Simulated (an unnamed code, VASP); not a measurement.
## One calculation of Cd2S5, two programs

```
Cd S
1.0
     4.29371   -0.00131    0.12516
     0.06362    6.61111    0.17137
     1.10579    0.58778    8.49651
Cd S
2 5
Direct
  0.03721 0.11334 0.85618
  0.55980 0.61204 0.79879
  0.07834 0.79254 0.72713
  0.96990 0.39422 0.29298
  0.25540 0.29578 0.45598
  0.59097 0.52612 0.42659
  0.50837 0.26596 0.94135
```

Alike in both runs: functional PBE; k mesh 6 × 4 × 4; no spin polarisation.

The unnamed code relaxed the structure, and its values are those at the end. VASP's run is a single point on that final structure, the one shown.

|  | VASP | unnamed code |
| --- | --- | --- |
| version | VASP 6.6.1 | unnamed code |
| potentials or method | VASP PAW PBE potentials, release 64 (Cd, S) | scalar-relativistic, plane waves, PAW |
| plane-wave cutoff (eV) | 520 | 420 |
| occupations | gaussian, width 0.01 eV | fixed |
| valence electrons in the cell | 54 | 70 |

```tsv
	VASP	unnamed code	unnamed code less VASP
gap on the k mesh at the Fermi level (eV)	2.19	2.18	-0.014
least direct gap on the mesh (eV)	2.19	2.18	-0.014
pressure (GPa)	0.0	0.0	+0.05
rms of the force components (eV/Å)	0.052	0.000	-0.0516
```

VASP's potentials hold 54 valence electrons a cell and the unnamed code's 70, so a difference there can come from the potentials and not from the codes.

Cost of the runs:

|  | unnamed code | VASP |
| --- | --- | --- |
| wall time | 233 s | not given |
| run on | 3 threads | 1 core |
| processor | Intel Xeon Platinum 8375C (Ice Lake) | Intel Xeon 6975P-C (Granite Rapids) |
| launch command | `dft run input.yaml --threads 3 --pin off --max-ram 7680MiB --backend cpu --events-out ev --progress --plain --runs-dir out` | `mpirun -np 1 vasp_std > vasp.out` |

Each run was timed once on a shared host, so it is rough. The unnamed code's time covers its whole relaxation, of 16 steps. The unnamed code was a development build.
